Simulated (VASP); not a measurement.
# Te (Fd-3m) in VASP: notebook

The runs below take Te through single point, with PBEsol.

Everything below comes from runs of VASP 6.6.1. Logs are shortened: lines on timing, memory, paths and dates and some standing lists are left out, and cuts for length are marked.

**1. The cell of the first run**

The structure is cubic, space group Fd-3m (No. 227). Conventional cell: a = 6.763 Å, b = 6.763 Å, c = 6.763 Å, α = 90.00°, β = 90.00°, γ = 90.00°. Within 3.9 Å of Te (site symmetry -43m) lie 4 Te at 2.93 Å.

This isn't the form of Te at room conditions, which is trigonal, of chains.

**2. Single point, PBEsol (38.67 Å³/atom)**

INCAR

```
PREC = Accurate ; ENCUT = 520
EDIFF = 1E-6 ; ISMEAR = -1
SIGMA = 0.1 ; LREAL = F
LASPH = T ; NELM = 60
ALGO = Normal ; ISIF = 2
LWAVE = F ; LCHARG = F
GGA = PS ; NBANDS = 13
```

KPOINTS

```
regular mesh
0
Gamma
  10 10 10
```

POSCAR

```
Te
1.0
    0.0000000000      3.3816221436      3.3816221436
    3.3816221436      0.0000000000      3.3816221436
    3.3816221436      3.3816221436      0.0000000000
Te
2
Direct
   -0.1250000000     -0.1250000000     -0.1250000000
    0.1250000000      0.1250000000      0.1250000000
```

Potentials or basis: VASP PAW PBE potentials, release 64 (Te).

Run with:

```console
> cat potpaw_PBE.64/Te/POTCAR > POTCAR
> mpirun -np 1 vasp_std > vasp.out
```

OUTCAR:

```text
PREC = Accurate
   ENCUT = 520
   EDIFF = 1E-6
   ISMEAR = -1
   LREAL = F
   LASPH = T
   NELM = 60
   ISIF = 2
   GGA = PS

 ion  position               nearest neighbor table
   1  0.875  0.875  0.875-   2 2.93   2 2.93   2 2.93   2 2.93
   2  0.125  0.125  0.125-   1 2.93   1 2.93   1 2.93   1 2.93

  LATTYP: Found a face centered cubic cell.
 ALAT       =     6.7632442872

  Lattice vectors:

 A1 = (   0.0000000000,   3.3816221436,   3.3816221436)
 A2 = (   3.3816221436,   0.0000000000,   3.3816221436)
 A3 = (   3.3816221436,   3.3816221436,   0.0000000000)

Analysis of symmetry for initial positions (statically):
=====================================================================
 Subroutine PRICEL returns:
 Original cell was already a primitive cell.

 Routine SETGRP: Setting up the symmetry group for a
 face centered cubic supercell.

 Subroutine GETGRP returns: Found 48 space group operations
 (whereof 12 operations were pure point group operations)
 out of a pool of 48 trial point group operations.

The static configuration has the point symmetry D_3d.
 The point group associated with its full space group is O_h .

Analysis of symmetry for dynamics (positions and initial velocities):
=====================================================================
 Subroutine PRICEL returns:
 Original cell was already a primitive cell.

 Routine SETGRP: Setting up the symmetry group for a
 face centered cubic supercell.

 Subroutine GETGRP returns: Found 48 space group operations
 (whereof 12 operations were pure point group operations)
 out of a pool of 48 trial point group operations.

The dynamic configuration has the point symmetry D_3d.
 The point group associated with its full space group is O_h .

 Subroutine INISYM returns: Found 48 space group operations
 (whereof 12 operations are pure point group operations),
 and found     1 'primitive' translations

----------------------------------------------------------------------------------------

                                     Primitive cell

  volume of cell :      77.3402

  direct lattice vectors                    reciprocal lattice vectors
     0.000000000  3.381622144  3.381622144    -0.147858033  0.147858033  0.147858033
     3.381622144  0.000000000  3.381622144     0.147858033 -0.147858033  0.147858033
     3.381622144  3.381622144  0.000000000     0.147858033  0.147858033 -0.147858033

  length of vectors
     4.782335898  4.782335898  4.782335898     0.256097626  0.256097626  0.256097626

  position of ions in fractional coordinates (direct lattice)
     0.875000000  0.875000000  0.875000000
[... 90 lines left out ...]
   NUPDOWN=      -1.0000    fix difference up-down
   EMIN   =  10.00;   EMAX   =-10.00  energy-range for DOS
   EFERMI =   0.00;   METHOD = LEGACY
   ISMEAR =    -1;   SIGMA  =   0.10  broadening in eV -4-tet -1-fermi 0-gaus
   EFERMI_NEDOS =   21; number of points for ismear=-14 and -15
   IALGO  =     38    algorithm
   IMIX   =      4    mixing-type and parameters
     AMIX     =   0.40;   BMIX     =  1.00
     AMIX_MAG =   1.60;   BMIX_MAG =  1.00
  volume/ion in A,a.u.               =      38.67       260.96
  Fermi-wavevector in a.u.,A,eV,Ry     =   0.879698  1.662388 10.529116  0.773868
  Thomas-Fermi vector in A             =   1.999957
   LORBIT       =      0    0 simple, 1 ext, 2 COOP (PROOUT), +10 PAW based schemes
   GGA     = PS    functional components
   LHFCALC =     F    Hartree Fock is set to
   AEXX    =    0.0000 exact exchange contribution
   IVDW    =     0    specifies the selected vdW correction
   LEPSILON=     F    determine dielectric tensor
   LRPA    =     F    only Hartree local field effects (RPA)
 non-spin polarized calculation
  energy-cutoff  :      520.00
  volume of cell :       77.34
 maximum number of plane-waves:      2102
   NGX = 17   NGY = 17   NGZ = 17

 number of electron      12.0000000 magnetization

 Free energy of the ion-electron system (eV)
  ---------------------------------------------------
  ext. energy  EPLUGINS =         0.00000000
  ---------------------------------------------------
  free energy    TOTEN  =        -5.92388960 eV

  energy without entropy =       -5.86095743  energy(sigma->0) =       -5.89242351

 E-fermi :   4.9017     XC(G=0):  -8.4717

 val. band max:        4.8893274228   @ k =  -0.3000   0.1000   0.0000
 cond. band min:       4.9053259135   @ k =  -0.4000   0.2000   0.1000
 fundamental gap:      0.0159984907
 Fermi energy:         4.9017481050

 k-point     1 :       0.0000    0.0000    0.0000
  band No.  band energies     occupation
      1      -9.1432      2.00000
      2      -3.2718      2.00000
      3       1.3885      2.00000
      4       1.3885      2.00000
      5       1.3885      2.00000
      6       3.9912      1.99978
      7       3.9912      1.99978
      8       3.9912      1.99978
      9       8.2671      0.00000
     10      10.6793      0.00000
     11      10.6793      0.00000
     12      12.1826      0.00000
     13      12.1826      0.00000
[... 354 lines left out ...]
  band No.  band energies     occupation
      1      -8.0292      2.00000
      2      -5.7427      2.00000
      3      -0.0299      2.00000
      4       0.1075      2.00000
      5       2.9377      2.00000
      6       3.3366      2.00000
      7       6.5174      0.00000
      8       6.5320      0.00000
      9       9.0234      0.00000
     10      11.0024      0.00000
     11      12.0040      0.00000
     12      13.3082      0.00000
     13      13.6295      0.00000

 [... further k-points ...]

------------------------ aborting loop because EDIFF is reached ----------------------------------------

  FORCE on cell =-STRESS in cart. coord.  units (eV):
  Direction    XX          YY          ZZ          XY          YZ          ZX
  --------------------------------------------------------------------------------------
  -------------------------------------------------------------------------------------
  Total        2.5230016      2.5230016      2.5230016     -0.0000000      0.0000000     -0.0000000
  in kB       52.2664345     52.2664345     52.2664345     -0.0000000      0.0000000     -0.0000000
  external PRESSURE =      52.2664345 kB  Pullay stress =       0.0000000 kB

 VOLUME and BASIS-vectors are now :
 -----------------------------------------------------------------------------
  energy-cutoff  :      520.00
  volume of cell :       77.34
      direct lattice vectors                 reciprocal lattice vectors
     0.000000000  3.381622144  3.381622144    -0.147858033  0.147858033  0.147858033
     3.381622144  0.000000000  3.381622144     0.147858033 -0.147858033  0.147858033
     3.381622144  3.381622144  0.000000000     0.147858033  0.147858033 -0.147858033

 POSITION                                       TOTAL-FORCE (eV/Angst)
 -----------------------------------------------------------------------------------
      5.91784      5.91784      5.91784         0.000000      0.000000      0.000000
      0.84541      0.84541      0.84541        -0.000000     -0.000000     -0.000000
 -----------------------------------------------------------------------------------
    total drift:                               -0.000000      0.000000      0.000000

  FREE ENERGIE OF THE ION-ELECTRON SYSTEM (eV)
  ---------------------------------------------------
  free  energy   TOTEN  =        -5.9238896011 eV

  energy  without entropy=       -5.8609574273  energy(sigma->0) =       -5.89242351
```

OSZICAR:

```text
N       E                     dE             d eps       ncg     rms          rms(c)
DAV:   1     0.441362224385E+02    0.44136E+02   -0.41797E+03  1222   0.716E+02
DAV:   2    -0.292035682132E+01   -0.47057E+02   -0.44661E+02  1673   0.110E+02
DAV:   3    -0.587463545070E+01   -0.29543E+01   -0.29321E+01  1540   0.298E+01
DAV:   4    -0.593026384515E+01   -0.55628E-01   -0.55616E-01  1531   0.487E+00
DAV:   5    -0.593150439538E+01   -0.12406E-02   -0.12405E-02  1586   0.698E-01    0.155E+01
DAV:   6    -0.592627135105E+01    0.52330E-02   -0.28249E-03  1459   0.298E-01    0.933E+00
DAV:   7    -0.592391664660E+01    0.23547E-02   -0.46986E-03  1407   0.380E-01    0.713E-02
DAV:   8    -0.592389519567E+01    0.21451E-04   -0.16057E-04  1427   0.795E-02    0.502E-02
DAV:   9    -0.592388967357E+01    0.55221E-05   -0.28081E-05  1445   0.267E-02    0.810E-03
DAV:  10    -0.592388960106E+01    0.72510E-07   -0.47874E-07  1094   0.459E-03
   1 F= -.59238896E+01 E0= -.58924235E+01  d E =-.629322E-01
```

Run time: 22 s. Hardware: 1 thread of Intel Xeon Platinum 8488C (Sapphire Rapids), shared host; peak memory 0.21 GiB.

What came out:

```
Free energy            : -5.9239 eV
Pressure               : 5.2 GPa
Band gap on the k mesh : zero (bands 6 and 7 overlap by 1.21 eV)
```

Levels at points of the mesh, in eV from the Fermi level:
```csv
k point,band 3,band 4,band 5,band 6,band 7,band 8,band 9,band 10
"(0.00, 0.00, 0.00)",-3.51,-3.51,-3.51,-0.91,-0.91,-0.91,3.37,5.78
"(0.50, 0.00, 0.00)",-4.25,-4.25,-3.91,0.19,0.19,2.29,5.19,5.56
"(0.50, 0.50, 0.00)",-5.04,-5.04,-1.89,-1.89,2.54,2.54,5.22,5.22
```

Caveat: the cell stands under pressure; the PAW data sets were made with another functional, which shifts forces and pressure a little; spin-orbit coupling is left out, which moves the levels of the heavy elements.

(Continued in part 2 of 2.)

The gap in the log of VASP goes by the Fermi energy; the results here count the filled bands.